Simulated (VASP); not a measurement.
I2, 2 atoms in the cell. The cell holds a molecule in a box, 2 atoms: a = 12.980 Å, b = 13.480 Å, c = 13.980 Å, α = 90.00°, β = 90.00°, γ = 90.00°. 

- Program: VASP 6.6.1
- Task: single point
- Functional: PBEsol
- Potentials or basis: VASP PAW PBE potentials, release 64 (I)
- Cutoff: 400 eV
- k mesh: 1 × 1 × 1
- Occupations: gaussian, width 0.005 eV
- Spin: no spin polarisation
- Dipole correction: no
- Further INCAR settings: ALGO = Normal; EDIFF = 1e-06; NBANDS = 14; NELMDL = -8

Potentials or basis: VASP PAW PBE potentials, release 64 (I).

Run with:

```console
$ cat potpaw_PBE.64/I/POTCAR > POTCAR
$ mpirun -np 1 vasp_gam > vasp.out
```

Hardware: 1 thread of Intel(R) Xeon(R) Processor (Emerald Rapids), with other jobs on the host.

Problem. How long does it take, and how much memory?

Solution. Wall time 2.4 min on 1 thread of Intel(R) Xeon(R) Processor (Emerald Rapids), with other jobs on the host, peak memory 1.2 GiB. Counts: scf iterations 25, k points 1.
